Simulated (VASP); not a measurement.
A run of VASP 6.6.1:

Contents of POSCAR:

```
Sr2MgTe3
1.0
   -2.3130519126      2.3130519126      9.6034326918
    2.3130519126     -2.3130519126      9.6034326918
    2.3130519126      2.3130519126     -9.6034326918
Mg Te Sr
1 3 2
Direct
    0.0000000000      0.0000000000      0.0000000000
    0.8429279411      0.8429279411      0.0000000000
    0.1570720589      0.1570720589      0.0000000000
    0.5000000000      0.5000000000      0.0000000000
    0.3336771426      0.3336771426      0.0000000000
    0.6663228574      0.6663228574      0.0000000000
```

INCAR.step1

```
SYSTEM = Sr2MgTe3
  ALGO = Normal
  EDIFF = 1E-4
  ENCUT = 520
  GGA = PE
  ISMEAR = 0
  LASPH = .TRUE.
  LCHARG = .FALSE.
  LREAL = .FALSE.
  LWAVE = .TRUE.
  NBANDS = 29
  NELM = 100
  PREC = Accurate
  SIGMA = 0.01
```

Contents of INCAR.step2:

```
SYSTEM = Sr2MgTe3
  ALGO = Normal
  EDIFF = 1E-7
  ENCUT = 520
  ISIF = 2
  ISMEAR = 0
  ISTART = 1
  LASPH = .TRUE.
  LCHARG = .FALSE.
  LMIXTAU = .TRUE.
  LREAL = .FALSE.
  LWAVE = .FALSE.
  METAGGA = R2SCAN
  NBANDS = 29
  NELM = 100
  PREC = Accurate
  SIGMA = 0.01
```

File KPOINTS:

```
k-points
0
G
  8 8 8
  0 0 0
```

Potentials or basis: VASP PAW PBE potentials, release 64 (Mg, Te, Sr_sv).

Launch:

```sh
$ cat potpaw_PBE.64/Mg/POTCAR potpaw_PBE.64/Te/POTCAR potpaw_PBE.64/Sr_sv/POTCAR > POTCAR
$ cp INCAR.step1 INCAR
$ mpirun -np 1 vasp_std > vasp.out
$ cp INCAR.step2 INCAR
$ mpirun -np 1 vasp_std > vasp.out
```

Hardware: 1 thread of Intel(R) Xeon(R) 6975P-C (Granite Rapids), with other jobs on the host.

How long does it take, and how much memory?

Wall time 50 min on 1 thread of Intel(R) Xeon(R) 6975P-C (Granite Rapids) (shared host), peak memory 1.3 GiB. Counts: k points 59.
